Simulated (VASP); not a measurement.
Here is a VASP 6.6.1 calculation.

Contents of INCAR:

```
SYSTEM = SnSe2
PREC = Accurate ; ENCUT = 400
EDIFF = 1E-6 ; ISMEAR = 0
SIGMA = 0.02 ; LREAL = .FALSE.
LASPH = .TRUE. ; NELM = 120
ALGO = Normal ; ISIF = 2
LWAVE = .FALSE. ; LCHARG = .FALSE.
LDIPOL = .TRUE. ; IDIPOL = 3
DIPOL = 0.5 0.5 0.500 ; GGA = PE
IVDW = 12 ; NBANDS = 20
GGA_COMPAT = .FALSE. ; NELMDL = -8
```

Contents of KPOINTS:

```
Automatic mesh
0
G
  9 9 1
  0 0 0
```

The input POSCAR:

```
SnSe2
1.0
    3.8277065906      0.0000000000      0.0000000000
   -1.9138532953      3.3148911457      0.0000000000
    0.0000000000      0.0000000000     32.0000000000
Sn Se
1 2
Direct
    0.0000000000      0.0000000000      0.5000000000
    0.3333333333      0.6666666667      0.5499694520
    0.6666666667      0.3333333333      0.4500305480
```

Potentials or basis: VASP PAW PBE potentials, release 64 (Sn_d, Se).

The run is started by

```console
$ cat potpaw_PBE.64/Sn_d/POTCAR potpaw_PBE.64/Se/POTCAR > POTCAR
$ mpirun -np 1 vasp_std > vasp.out
```

(1) What does it give for the dispersion energy per atom?

(2) Predict the band gap on the k mesh.

(3) Estimate the largest force.

## Answers

(1) -0.252 eV.

(2) 0.83 eV (least direct gap 1.16 eV).

(3) 0.018 eV/Å.

Caveat: spin-orbit coupling is left out, which moves the levels of the heavy elements.

Run time: the PBE+D3(BJ) single point behind this (3 atoms in its input) needed 3.4 min on one MPI rank of Intel Xeon 8481C. The host was shared with other jobs, which can slow a run.
